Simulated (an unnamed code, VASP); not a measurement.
**RuS2: VASP beside the unnamed code**

File INCAR:

```
PREC = Accurate ; ENCUT = 520
EDIFF = 1E-6 ; ISMEAR = -1
SIGMA = 0.02 ; LREAL = False
LASPH = True ; NELM = 150
ALGO = Normal ; ISIF = 2
LWAVE = False ; LCHARG = False
MAGMOM = 0 0 0 0 0 0 0 0 0 0 0 0 0 0 0 0 0 0 0 0 0 0 0 0 0 0 0 0 0 0 0 0 0 0 0 0 ; LORBIT = 11
LSORBIT = True ; GGA_COMPAT = False
LORBMOM = True ; LMAXMIX = 4
GGA = PE ; NBANDS = 126
KPAR = 4
```

Contents of KPOINTS:

```
regular mesh
0
Gamma
  4 4 4
```

The input POSCAR:

```
RuS2
1.0
    5.6319165433      0.0000000000      0.0000000000
    0.0000000000      5.6319165433      0.0000000000
    0.0000000000      0.0000000000      5.6319165433
Ru S
4 8
Direct
    0.0000000000      0.5000000000      0.5000000000
    0.5000000000      0.5000000000      0.0000000000
    0.5000000000      0.0000000000      0.5000000000
    0.0000000000      0.0000000000      0.0000000000
    0.3879160855      0.1120839145      0.8879160855
    0.1120839145      0.8879160855      0.3879160855
    0.8879160855      0.3879160855      0.1120839145
    0.6120839145      0.6120839145      0.6120839145
    0.3879160855      0.3879160855      0.3879160855
    0.1120839145      0.6120839145      0.8879160855
    0.8879160855      0.1120839145      0.6120839145
    0.6120839145      0.8879160855      0.1120839145
```

Input for the unnamed code:

```yaml
crystal:
  lattice:
    - [5.6319165433, 0.0, 0.0]
    - [0.0, 5.6319165433, 0.0]
    - [0.0, 0.0, 5.6319165433]
  atoms:
    - { symbol: Ru, position: [0.0, 0.5, 0.5] }
    - { symbol: Ru, position: [0.5, 0.5, 0.0] }
    - { symbol: Ru, position: [0.5, 0.0, 0.5] }
    - { symbol: Ru, position: [0.0, 0.0, 0.0] }
    - { symbol: S, position: [0.3879160855, 0.1120839145, 0.8879160855] }
    - { symbol: S, position: [0.1120839145, 0.8879160855, 0.3879160855] }
    - { symbol: S, position: [0.8879160855, 0.3879160855, 0.1120839145] }
    - { symbol: S, position: [0.6120839145, 0.6120839145, 0.6120839145] }
    - { symbol: S, position: [0.3879160855, 0.3879160855, 0.3879160855] }
    - { symbol: S, position: [0.1120839145, 0.6120839145, 0.8879160855] }
    - { symbol: S, position: [0.8879160855, 0.1120839145, 0.6120839145] }
    - { symbol: S, position: [0.6120839145, 0.8879160855, 0.1120839145] }
kpoints:
  mp_grid: { grid: [4, 4, 4] }
  band_path:
    path:
      - [0.0, 0.0, 0.0]
      - [0.0, 0.5, 0.0]
      - [0.5, 0.5, 0.0]
      - [0.5, 0.5, 0.5]
      - [0.5, 0.0, 0.0]
      - [0.0, 0.0, 0.447917]
    npoints: 1
hamiltonian:
  xc: pbe
scf:
  occupations: { method: fermi_dirac, width: 0.02 }
  n_extra_bands: 14
magnetization:
  noncollinear: true
  spin_orbit: true
output:
  forces: true
  stress: true
  eigenvalues: true
```

Alike in both runs: task single point; functional PBE; k mesh 4 × 4 × 4; occupations fermi-dirac, width 0.02 eV; non-collinear spin, spin-orbit coupling.

|  | VASP | unnamed code |
| --- | --- | --- |
| version | VASP 6.6.1 | unnamed code |
| potentials or method | VASP PAW PBE potentials, release 64 (Ru_pv, S) | plane waves, PAW |
| plane-wave cutoff (eV) | 520 | 420 |
| valence electrons in the cell | 104 | 112 |

VASP gave:

| Property | Result |
| --- | --- |
| pressure (GPa) | 1.4 |
| rms of the force components (eV/Å) | 0.065 |

Task: Estimate the unnamed code's values.

Result: Pressure (GPa): 1.7; rms of the force components (eV/Å): 0.088.

Atom by atom the forces differ by 0.023 eV/Å (rms over components). The functional is the same, so the differences come from potentials, cutoffs and numerics. VASP's potentials hold 104 valence electrons a cell and the unnamed code's 112, so a difference there can come from the potentials and not from the codes.

Time and hardware:

|  | VASP | unnamed code |
| --- | --- | --- |
| wall time | not given | 12 s |
| run on | 4 cores (one MPI rank each) | 2 threads |
| processor | AMD EPYC 7571 | AMD EPYC 7R13 (Zen 3) |
| GPUs | none | 1 NVIDIA H100 GPU |
| launch command | `mpirun -np 4 vasp_ncl > vasp.out` | not recorded |

Each time is that of a single run on a host shared with other jobs, which can slow it. A time includes anything else that the run computed. The unnamed code was a development build.
